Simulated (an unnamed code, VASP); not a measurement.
Ta3Sb: VASP beside the unnamed code

The input POSCAR:

```
Ta3Sb
1.0
    5.2650000000      0.0000000000      0.0000000000
    0.0000000000      5.2650000000      0.0000000000
    0.0000000000      0.0000000000      5.2650000000
Ta Sb
6 2
Direct
    0.2500000000      0.0000000000      0.5000000000
    0.5000000000      0.7500000000      0.0000000000
    0.7500000000      0.0000000000      0.5000000000
    0.5000000000      0.2500000000      0.0000000000
    0.0000000000      0.5000000000      0.7500000000
    0.0000000000      0.5000000000      0.2500000000
    0.0000000000      0.0000000000      0.0000000000
    0.5000000000      0.5000000000      0.5000000000
```

The input INCAR.step1:

```
SYSTEM = Ta3Sb
PREC     = Accurate       ! precision mode
ENCUT    = 520            ! plane-wave cutoff, eV
ISMEAR   = 0              ! smearing method
SIGMA    = 0.1            ! smearing width, eV
LREAL    = .False.        ! projectors in reciprocal space
LASPH    = .True.         ! aspherical terms in the spheres
NELM     = 80             ! most SCF steps
NBANDS   = 48             ! bands
GGA      = PE             ! functional
ALGO     = Normal         ! electronic algorithm
EDIFF    = 1E-4           ! SCF threshold, eV
LWAVE    = .True.         ! write WAVECAR
LCHARG   = .False.        ! write CHGCAR
```

Contents of INCAR.step2:

```
SYSTEM = Ta3Sb
PREC     = Accurate       ! precision mode
ENCUT    = 520            ! plane-wave cutoff, eV
EDIFF    = 1E-6           ! SCF threshold, eV
ISMEAR   = 0              ! smearing method
SIGMA    = 0.1            ! smearing width, eV
LREAL    = .False.        ! projectors in reciprocal space
LASPH    = .True.         ! aspherical terms in the spheres
NELM     = 80             ! most SCF steps
ALGO     = Normal         ! electronic algorithm
ISIF     = 2              ! what is computed and relaxed
LWAVE    = .False.        ! write WAVECAR
LCHARG   = .True.         ! write CHGCAR
METAGGA  = R2SCAN         ! meta-GGA
LMIXTAU  = .True.       
LELF     = .True.         ! ELF
LVHAR    = .True.       
NBANDS   = 48             ! bands
ISTART   = 1
```

KPOINTS

```
Automatic mesh
0
Gamma
  4 4 4
  0 0 0
```

Input for the unnamed code:

```yaml
crystal:
  lattice:
    - [5.265, 0.0, 0.0]
    - [0.0, 5.265, 0.0]
    - [0.0, 0.0, 5.265]
  atoms:
    - { symbol: Ta, position: [0.25, 0.0, 0.5] }
    - { symbol: Ta, position: [0.5, 0.75, 0.0] }
    - { symbol: Ta, position: [0.75, 0.0, 0.5] }
    - { symbol: Ta, position: [0.5, 0.25, 0.0] }
    - { symbol: Ta, position: [0.0, 0.5, 0.75] }
    - { symbol: Ta, position: [0.0, 0.5, 0.25] }
    - { symbol: Sb, position: [0.0, 0.0, 0.0] }
    - { symbol: Sb, position: [0.5, 0.5, 0.5] }
basis:
  ecutwfc: 500
kpoints:
  mp_grid: { grid: [4, 4, 4] }
hamiltonian:
  xc: r2scan
scf:
  occupations: { method: gaussian, width: 0.1 }
output:
  forces: true
  stress: true
  eigenvalues: true
```

Alike in both runs: task single point; functional r2SCAN; k mesh 4 × 4 × 4; occupations gaussian, width 0.1 eV; no spin polarisation.

|  | VASP | unnamed code |
| --- | --- | --- |
| version | VASP 6.6.1 | unnamed code |
| potentials or method | VASP PAW PBE potentials, release 64 (Ta_pv, Sb) | scalar-relativistic, plane waves, PAW |
| plane-wave cutoff (eV) | 520 | 500 |
| valence electrons in the cell | 76 | 108 |

The unnamed code gave:

| Item | Value |
| --- | --- |
| gap on the k mesh at the Fermi level (eV) | none |
| pressure (GPa) | 0.4 |

What did VASP give for the same quantities?

gap on the k mesh at the Fermi level (eV): none; pressure (GPa): 1.1.

VASP's potentials were made for PBE, not for r2SCAN. A gap of «none» marks a metal or a gap that the smearing closes. With one functional, cell and mesh, what is left measures potentials, basis and numerics. VASP's potentials hold 76 valence electrons a cell and the unnamed code's 108, so a difference there can come from the potentials and not from the codes.

Spin-orbit coupling is off throughout.

How long it took:

|  | VASP | unnamed code |
| --- | --- | --- |
| wall time | not given | 5.9 s |
| run on | 1 core | 2 threads |
| processor | Intel Xeon 6975P-C (Granite Rapids) | virtual AMD Turin (Zen 5) |
| launch command | `mpirun -np 1 vasp_std > vasp.out` | `dft run input.yaml --threads 2 --pin off --max-ram 5120MiB --backend cpu --events-out ev --progress --plain --runs-dir out` |

Each time is that of a single run on a host shared with other jobs, which can slow it. A run may also have computed things that aren't shown. The unnamed code was a development build.
